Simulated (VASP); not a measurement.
Crystal: Bi2Se3.

```xyz
5
Lattice="2.1144 1.2207 10.5373 -2.1144 1.2207 10.5373 0.0000 -2.4415 10.5373" Properties=species:S:1:pos:R:3 pbc="T T T"
Bi    0.0000    0.0000   12.5055
Bi    0.0000    0.0000   19.1065
Se    0.0000    0.0000    0.0000
Se    0.0000    0.0000    6.9872
Se    0.0000    0.0000   24.6248
```

* Program: VASP 6.6.1
* Task: relaxation of shape and atoms at fixed volume
* Functional: PBE
* Potentials or basis: VASP PAW PBE potentials, release 64 (Bi_d, Se)
* Cutoff: 500 eV
* k mesh: 6 × 6 × 6
* Occupations: gaussian, width 0.02 eV
* Spin: no spin polarisation

At the start: pressure -1.4 GPa; volume 32.64 Å³/atom.

How do energy, volume and symmetry change on relaxing?

Over 10 steps the energy falls by 3.9 meV/atom; space group R-3m (No. 166, to 0.1 Å) before and after.

Step by step:
| step | energy change (eV) | largest force (eV/Å) | pressure (GPa) | volume (Å³) |
| --- | --- | --- | --- | --- |
| 1 | 0.0000 | 0.2196 | -1.43 | 163.19 |
| 2 | -0.0040 | 0.1416 | -1.25 | 163.19 |
| 3 | -0.0060 | 0.1433 | -1.01 | 163.19 |
| 4 | -0.0088 | 0.1294 | -0.91 | 163.19 |
| 5 | -0.0153 | 0.0875 | -0.60 | 163.19 |
| 6 | -0.0194 | 0.0177 | 0.04 | 163.19 |
| 7 | -0.0196 | 0.0141 | -0.08 | 163.19 |
| 8 | -0.0196 | 0.0134 | -0.06 | 163.19 |
| 9 | -0.0196 | 0.0173 | -0.11 | 163.19 |
| 10 | -0.0196 | 0.0018 | -0.08 | 163.19 |

Final structure:
```
CELL_PARAMETERS angstrom
2.09399 1.20897 10.74360
-2.09399 1.20897 10.74360
0.00000 -2.41794 10.74360
ATOMIC_POSITIONS crystal
Bi 0.39384 0.39384 0.39384
Bi 0.60616 0.60616 0.60616
Se 0.00000 0.00000 0.00000
Se 0.22420 0.22420 0.22420
Se 0.77580 0.77580 0.77580
```

The PBE cell relaxation behind this (5 atoms in its input) needed 12 min of wall time on 8 MPI ranks of Intel Xeon 6975P-C (Granite Rapids). Command: `mpirun -np 8 vasp_std > vasp.out`. The host was shared with other jobs, which can slow a run.
